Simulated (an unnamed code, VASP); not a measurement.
## One calculation of LiNbO3, two programs

```xyz
10
Lattice="2.5689 1.4832 4.4996 -2.5689 1.4832 4.4996 0.0000 -2.9663 4.4996" Properties=species:S:1:pos:R:3 pbc="T T T"
Li    0.0000    0.0000   10.1240
Li    0.0000    0.0000    3.3747
Nb    0.0000    0.0000    6.7494
Nb    0.0000    0.0000    0.0000
O    -0.6601    1.4832    7.8742
O    -0.9544   -1.3132    7.8742
O     1.6145   -0.1699    7.8742
O     0.9544    1.3132    5.6245
O     0.6601   -1.4832    5.6245
O    -1.6145    0.1699    5.6245
```

Alike in both runs: functional PBE; k mesh 7 × 7 × 7; occupations fermi-dirac, width 0.02 eV; no spin polarisation.

The unnamed code relaxed the structure, and its values are those at the end. VASP's run is a single point on that final structure, the one shown.

|  | VASP | unnamed code |
| --- | --- | --- |
| version | VASP 6.6.1 | unnamed code |
| potentials or method | VASP PAW PBE potentials, release 64 (Li_sv, Nb_sv, O) | plane-wave PAW, scalar-relativistic |
| plane-wave cutoff (eV) | 520 | 420 |
| valence electrons in the cell | 68 | 68 |

```tsv
	VASP	unnamed code	unnamed code less VASP
gap on the k mesh at the Fermi level (eV)	2.65	2.66	+0.012
rms of the force components (eV/Å)	0.014	0.001	-0.0129
```

The unnamed code's warnings: stress scf threshold loose.

Noted on VASP's run: the cutoff is under 1.25 times that of the potentials, so the pressure is a little rough.

Cost of the runs:

|  | unnamed code | VASP |
| --- | --- | --- |
| wall time | 5.8 s | not given |
| run on | 4 threads | 1 core |
| processor | Intel Xeon Platinum 8488C (Sapphire Rapids) | Intel Xeon Platinum 8375C (Ice Lake) |
| launch command | `dft run input.yaml --threads 4 --pin off --max-ram 8192MiB --backend cpu --events-out ev --progress --plain --runs-dir out` | `mpirun -np 1 vasp_std > vasp.out` |

Each run was timed once on a host shared with other jobs, which can slow it. The unnamed code's time covers its whole relaxation, of 3 steps. The unnamed code was a development build.
